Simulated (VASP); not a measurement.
A run of VASP 6.6.1 is set up as follows.

File INCAR:

```
SYSTEM = LiNbO3
ALGO = Normal ; EDIFF = 1E-7
ENCUT = 520 ; GGA = PE
ISIF = 2 ; ISMEAR = -1
LASPH = .TRUE. ; LCHARG = .FALSE.
LREAL = .FALSE. ; LWAVE = .FALSE.
NBANDS = 45 ; NELM = 60
PREC = Accurate ; SIGMA = 0.02
```

Contents of KPOINTS:

```
k-points
0
G
  7 7 7
  0 0 0
```

POSCAR

```
LiNbO3
1.0
    2.5750991265      1.4867341739      4.5293346000
   -2.5750991265      1.4867341739      4.5293346000
    0.0000000000     -2.9734683477      4.5293346000
Li Nb O
2 2 6
Direct
    0.2764036176      0.2764036176      0.2764036176
    0.7764036176      0.7764036176      0.7764036176
   -0.0042726540     -0.0042726540     -0.0042726540
    0.4957273460      0.4957273460      0.4957273460
    0.1012365890      0.3616537653      0.7142786821
    0.7142786821      0.1012365890      0.3616537653
    0.3616537653      0.7142786821      0.1012365890
    0.2142786821      0.8616537653      0.6012365890
    0.8616537653      0.6012365890      0.2142786821
    0.6012365890      0.2142786821      0.8616537653
```

Potentials or basis: VASP PAW PBE potentials, release 64 (Li_sv, Nb_sv, O).

Launch:

```sh
$ cat potpaw_PBE.64/Li_sv/POTCAR potpaw_PBE.64/Nb_sv/POTCAR potpaw_PBE.64/O/POTCAR > POTCAR
$ mpirun -np 1 vasp_std > vasp.out
```

**Question.** What does it give for the band gap on the k mesh?

**Answer.** 3.58 eV (least direct gap 3.66 eV).

**Question.** Predict the largest force.

**Answer.** 0.017 eV/Å.

Forces on the atoms (eV/Å):
```
Li   0.000  0.000 -0.001
Li   0.000  0.000 -0.001
Nb   0.000  0.000 -0.014
Nb   0.000  0.000 -0.014
O    0.014 -0.008  0.005
O    0.000  0.016  0.005
O   -0.014 -0.008  0.005
O    0.014 -0.008  0.005
O   -0.014 -0.008  0.005
O    0.000  0.016  0.005
```

Caveat: the cell differs from its parent crystal (z stretched by -2 %, then relaxed in part). A k mesh can miss the band edges.

A run of the PBE single point behind this (10 atoms in its input) took 3 min of wall time on one MPI rank of Intel Xeon Platinum 8559C (Emerald Rapids). The host was shared with other jobs.
